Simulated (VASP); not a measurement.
Input of a VASP 6.6.1 run:

Contents of INCAR:

```
ALGO     = Normal         # electronic algorithm
EDIFF    = 1E-8           # SCF threshold, eV
ENCUT    = 400            # plane-wave cutoff, eV
GGA      = CA             # functional
GGA_COMPAT= F            
ISIF     = 2              # what is computed and relaxed
ISMEAR   = -1             # smearing method
LASPH    = T              # aspherical terms in the spheres
LCHARG   = F              # write CHGCAR
LEFG     = T            
LREAL    = F              # projectors in reciprocal space
LWAVE    = F              # write WAVECAR
NBANDS   = 11             # bands
NELM     = 120            # most SCF steps
PREC     = Accurate       # precision mode
SIGMA    = 0.05           # smearing width, eV
```

The input KPOINTS:

```
k-points
0
Gamma
  18 18 18
```

The input POSCAR:

```
Pd
1.0
    0.0000000000      1.9449000000      1.9643490000
    1.9449000000      0.0000000000      1.9643490000
    1.9449000000      1.9449000000      0.0000000000
Pd
1
Direct
    0.0000000000      0.0000000000      0.0000000000
```

Potentials or basis: VASP PAW LDA potentials, release 64 (Pd).

Launch:

```console
$ cat potpaw_LDA.64/Pd/POTCAR > POTCAR
$ mpirun -np 1 vasp_std > vasp.out
```

Problem. Estimate the pressure.

Solution. -10.0 GPa.

Problem. Predict the band gap on the k mesh.

Solution. Zero (bands 5 and 6 overlap by 1.57 eV).

Stress tensor (GPa, compression positive):
```
 -9.76   0.00   0.00
  0.00  -9.76   0.00
  0.00   0.00 -10.35
```

Caveat: the cell differs from its parent crystal (zz strain of +1 %); the cell stands under tension; without QUAD_EFG the Cq values of the log hold for a quadrupole moment of 1 mb, not for the nuclei.

The VASP run behind this needed 39 s on one MPI rank of Intel Xeon 8481C. The host was shared with other jobs, which can slow a run.
